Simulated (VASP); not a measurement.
Runs of VASP 6.6.1 on Ni. The structure is that of space group Fm-3m (No. 225), or close to it. The cells are those of the table. 

```csv
spin,cell,k mesh,smearing,gap on the mesh (eV),pressure (GPa)
"non-collinear, zero start, SOC","a = 2.419 Å, angles 60.0°, 1 atom",16 × 16 × 16,fermi-dirac 0.1 eV,-,0.0
off,"a = 2.482 Å, angles 60.0°, 1 atom",26 × 26 × 26,fermi-dirac 0.1 eV,none,-16.2
off,"a = 2.419 Å, angles 60.0°, 1 atom",16 × 16 × 16,fermi-dirac 1 eV,none,(a)
off,"a = 2.419 Å, angles 60.0°, 1 atom",16 × 16 × 16,gaussian 0.3 eV,none,(b)
off,"a = 2.419 Å, angles 60.0°, 1 atom",16 × 16 × 16,gaussian 0.6 eV,none,1.5
```

Alike in all rows: task single point; level LDA; potentials or basis VASP PAW LDA potentials, release 64 (Ni); cutoff (eV) 600.

Task: Estimate the missing entries.

Result: (a) 22.6; (b) 0.1.

Caveats: so wide a smearing shifts energies and pressures (at least some runs); the cell stands under tension (at least some runs); the cell stands under pressure (at least some runs).

A gap of «none» marks levels without a gap at the run's occupations.

Wall times: LDA single point (4 runs), 14 to 61 s each; LDA single point with spin-orbit coupling, 36 s. They ran on one MPI rank of Intel Xeon (Emerald Rapids) or Intel Xeon 8481C. Launch command of the longest: `mpirun -np 1 vasp_std > vasp.out`. This isn't a like-for-like benchmark. The hosts were shared, so the times are rough.
